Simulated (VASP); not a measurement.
Wanted: the native input for a VASP 6.6.1 run.

| Quantity | Value |
| --- | --- |
| Task | single point |
| Functional | PBEsol |
| Potentials or basis | VASP PAW PBE potentials, release 64 (Cs_sv, Tl_d, F) |
| Cutoff | 520 eV |
| k mesh | 6 × 6 × 4 |
| Occupations | fermi-dirac, width 0.03 eV |
| Spin | no spin polarisation |
| Dipole correction | no |
| Further INCAR settings | ALGO = Normal; EDIFF = 1e-06; NBANDS = 35 |

The structure of Cs2TlF3 lies in POSCAR:

```
Cs2TlF3
1.0
    4.3753945980      0.0000000000      0.0000000000
   -2.1876972990      3.7892028735      0.0000000000
    0.0000000000      0.0000000000      9.5344491934
Cs Tl F
2 1 3
Direct
    0.6666666667      0.3333333333      0.3356639352
    0.6666666667      0.3333333333      0.6643360648
    0.0000000000      0.0000000000      0.0000000000
    0.0000000000      0.0000000000      0.5000000000
    0.3333333333      0.6666666667      0.0000000000
    0.3333333333      0.6666666667      0.5000000000
```

One way to write it, as run:

INCAR

```
ALGO = Normal
EDIFF = 1E-6
ENCUT = 520
GGA = PS
ISIF = 2
ISMEAR = -1
LASPH = T
LCHARG = F
LREAL = F
LWAVE = F
NBANDS = 35
NELM = 100
PREC = Accurate
SIGMA = 0.03
```

KPOINTS

```
k-points
0
Gamma
  6 6 4
```

Potentials or basis: VASP PAW PBE potentials, release 64 (Cs_sv, Tl_d, F).

Command:

```bash
$ cat potpaw_PBE.64/Cs_sv/POTCAR potpaw_PBE.64/Tl_d/POTCAR potpaw_PBE.64/F/POTCAR > POTCAR
$ mpirun -np 1 vasp_std > vasp.out
```

Results of the run:

The pressure is 0.0 GPa. The largest force is 0.058 eV/Å. The band gap on the k mesh is 0.61 eV (least direct gap 1.04 eV).

Caveat: the PAW data sets were made with another functional, which shifts forces and pressure a little; spin-orbit coupling is left out, which moves the levels of the heavy elements.

It took 3.1 min on 1 thread of Intel(R) Xeon(R) Platinum 8259CL CPU @ 2.50GHz (Skylake/Cascade Lake), on a shared host, peak memory 0.35 GiB.
